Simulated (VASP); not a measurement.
# Ag: single point with PBE

System: Ag.

```
Ag
1.0
     0.00000    4.47800    0.00000
    -8.86361    0.00000    0.00000
     3.10700    0.00000    8.39339
Ag
2
Direct
  0.51820 0.75000 0.25000
  0.48180 0.25000 0.75000
```

| Quantity | Value |
| --- | --- |
| Program | VASP 6.6.1 |
| Task | single point |
| Functional | PBE |
| Potentials or basis | VASP PAW PBE potentials, release 64 (Ag) |
| Cutoff | 400 eV |
| k mesh | 6 × 4 × 4 |
| Occupations | gaussian, width 0.1 eV |
| Spin | no spin polarisation |
| Dipole correction | no |
| Further INCAR settings | ALGO = Normal; EDIFF = 1e-06; NBANDS = 18 |

The pressure is -0.6 GPa. The band gap on the k mesh is zero (bands 11 and 12 overlap by 1.08 eV).

Forces on the atoms (eV/Å):
```
Ag   0.000 -0.002  0.000
Ag   0.000  0.002  0.000
```

Stress tensor (GPa, compression positive):
```
-0.15  0.00  0.12
 0.00 -1.34  0.00
 0.12  0.00 -0.25
```

Levels at points of the mesh, in eV from the Fermi level:
```
           k point  band 9  band 10  band 11  band 12  band 13  band 14
(0.00, 0.00, 0.00)   -3.02    -3.01    -0.72    -0.10     2.69     3.50
(0.50, 0.00, 0.00)   -3.00    -2.98     0.38     0.94     2.57     3.31
(0.00, 0.50, 0.00)   -3.02    -3.02    -0.46    -0.46     3.24     3.24
(0.50, 0.50, 0.00)   -2.99    -2.99     0.62     0.62     2.89     2.89
(0.00, 0.00, 0.50)   -3.02    -3.02    -0.46    -0.46     3.26     3.26
(0.50, 0.00, 0.50)   -2.99    -2.99     0.62     0.62     2.89     2.89
(0.00, 0.50, 0.50)   -3.02    -3.01    -0.66    -0.14     2.56     2.64
(0.50, 0.50, 0.50)   -2.99    -2.98     0.42     0.90     2.68     3.23
```

It took 2.2 min on 1 thread of Intel Xeon 8259CL, on a shared host, peak memory 0.36 GiB.
